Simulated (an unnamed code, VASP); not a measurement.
## Two plane-wave programs on SiBiS

Contents of INCAR:

```
ALGO = Normal ; EDIFF = 1E-6
EDIFFG = -0.04 ; ENCUT = 600
GGA = PE ; IBRION = 2
ISIF = 3 ; ISMEAR = 0
LASPH = T ; LCHARG = F
LREAL = F ; LWAVE = F
NELM = 60 ; NSW = 90
PREC = Accurate ; SIGMA = 0.1
```

Contents of KPOINTS:

```
k-points
0
Gamma
  6 6 4
```

File POSCAR:

```
SiBiS
1.0
    3.4960098278      0.0000000000      0.0000000000
    0.0000000000      3.4960098278      0.0000000000
    0.0000000000      0.0000000000      5.7990707822
Si Bi S
1 1 1
Direct
    0.0000000000      0.0000000000      0.5000000000
    0.5000000000      0.5000000000      0.0000000000
    0.5000000000      0.5000000000      0.5000000000
```

Input for the unnamed code:

```yaml
crystal:
  lattice:
    - [3.4960098278, 0.0, 0.0]
    - [0.0, 3.4960098278, 0.0]
    - [0.0, 0.0, 5.7990707822]
  atoms:
    - { symbol: Si, position: [0.0, 0.0, 0.5] }
    - { symbol: Bi, position: [0.5, 0.5, 0.0] }
    - { symbol: S, position: [0.5, 0.5, 0.5] }
basis:
  ecutwfc: 420
kpoints:
  mp_grid: { grid: [6, 6, 4] }
hamiltonian:
  xc: pbe
scf:
  occupations: { method: gaussian, width: 0.1 }
  lower_state_search: "off"
output:
  forces: true
  stress: true
  eigenvalues: true
relax:
  adjacent_minimum: "off"
  f_tol: 0.04
  max_steps: 70
  cell: { stress_tol: 0.4 }
```

Alike in both runs: task relaxation of cell and atoms; functional PBE; k mesh 6 × 6 × 4; occupations gaussian, width 0.1 eV; no spin polarisation.

|  | VASP | unnamed code |
| --- | --- | --- |
| version | VASP 6.6.1 | unnamed code |
| potentials or method | VASP PAW PBE potentials, release 64 (Si, Bi_d, S) | scalar-relativistic, plane waves, PAW |
| plane-wave cutoff (eV) | 600 | 420 |
| valence electrons in the cell | 25 | 25 |

```csv
,VASP,unnamed code,unnamed code less VASP
"gap on the k mesh at the Fermi level, each at its own relaxed structure (eV)",none,none,-
relaxed volume (Å³/atom),23.93,23.77,-0.159
relaxed length of the cell vector where the two differ most in proportion (Å),5.763,5.750,-0.0129
```

A gap of «none» marks a metal or a gap that the smearing closes.

Neither program's run includes spin-orbit coupling.

Time and hardware:

|  | unnamed code | VASP |
| --- | --- | --- |
| wall time | 7.2 s | not given |
| run on | 1 thread | 1 core |
| processor | Arm Neoverse V1 | Intel Xeon 6975P-C (Granite Rapids) |
| launch command | `dft run input.yaml --threads 1 --pin off --max-ram 2560MiB --backend cpu --events-out ev --progress --plain --runs-dir out` | `mpirun -np 1 vasp_std > vasp.out` |

Each run was timed once on a shared host, so it is rough. The unnamed code's time covers its whole relaxation, of 3 steps. The unnamed code was a development build.
